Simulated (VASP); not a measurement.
Input of a VASP 6.6.1 run:

File INCAR:

```
SYSTEM = Pb
  ALGO = Normal
  EDIFF = 1E-7
  EDIFFG = -0.05
  ENCUT = 500
  GGA = PS
  GGA_COMPAT = .FALSE.
  IBRION = 2
  ISIF = 3
  ISMEAR = 0
  LASPH = .TRUE.
  LCHARG = .FALSE.
  LREAL = .FALSE.
  LWAVE = .FALSE.
  NELM = 120
  NELMIN = 4
  NSW = 80
  PREC = Accurate
  SIGMA = 0.1
```

The input KPOINTS:

```
k-points
0
G
  6 6 4
  0 0 0
```

The input POSCAR:

```
Pb
1.0
    2.9261446644      0.0000000000      0.0000000000
   -1.4630723322      2.5341156145      0.0000000000
    0.0000000000      0.0000000000      5.5242181949
Pb
2
Direct
    0.3333333333      0.6666666667      0.2500000000
    0.6666666667      0.3333333333      0.7500000000
```

Potentials or basis: VASP PAW PBE potentials, release 64 (Pb_d).

Run with:

```bash
$ cat potpaw_PBE.64/Pb_d/POTCAR > POTCAR
$ mpirun -np 1 vasp_std > vasp.out
```

(1) Predict the relaxed cell.

(2) What does it give for the band gap on the k mesh?

Answers

(1) a = 3.339 Å, b = 3.339 Å, c = 6.336 Å, α = 90.00°, β = 90.00°, γ = 120.00°.

(2) zero (bands 14 and 15 overlap by 6.28 eV).

Caveat: the k points lie up to 0.36 Å⁻¹ apart in the final cell, too coarse for converged energies and pressures of a metal; spin-orbit coupling is left out, which moves the levels of the heavy elements.

The PBEsol cell relaxation behind this (2 atoms in its input) took 78 s (wall time) on one MPI rank of Intel Xeon (Emerald Rapids). The host was shared, so the time is rough.
